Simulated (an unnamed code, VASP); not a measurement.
**Two plane-wave programs on Ag**

```
Ag
1.0
     0.00000    2.00462    2.00462
     2.00462    0.00000    2.00462
     2.00462    2.00462    0.00000
Ag
1
Direct
  0.00000 0.00000 0.00000
```

Alike in both runs: functional LDA; k mesh 8 × 8 × 8; occupations gaussian, width 0.1 eV; no spin polarisation.

The unnamed code relaxed the structure, and its values are those at the end. VASP's run is a single point on that final structure, the one shown.

|  | VASP | unnamed code |
| --- | --- | --- |
| version | VASP 6.6.1 | unnamed code |
| potentials or method | VASP PAW LDA potentials, release 64 (Ag), cutoff 520 eV | scalar-relativistic, plane waves, PAW |
| valence electrons in the cell | 11 | 19 |

```csv
,VASP,unnamed code,unnamed code less VASP
gap on the k mesh at the Fermi level (eV),none,none,-
pressure (GPa),0.1,0.0,-0.10
```

LDA's correlation is that of Perdew and Zunger in VASP and of Perdew and Wang (1992) in the unnamed code. A gap of «none» marks a metal or a gap that the smearing closes. VASP's potentials hold 11 valence electrons a cell and the unnamed code's 19, so a difference there can come from the potentials and not from the codes.

How long it took:

|  | unnamed code | VASP |
| --- | --- | --- |
| wall time | 1.2 s | not given |
| run on | 4 threads | 1 core |
| processor | Intel Xeon Platinum 8488C (Sapphire Rapids) | Intel Xeon 8259CL |
| launch command | `dft run input.yaml --threads 4 --pin off --max-ram 10240MiB --backend cpu --events-out ev --progress --plain --runs-dir out` | `mpirun -np 1 vasp_std > vasp.out` |

Each time is that of a single run on a host shared with other jobs, which can slow it. The unnamed code's time covers its whole relaxation, of 5 steps. The unnamed code was a development build.
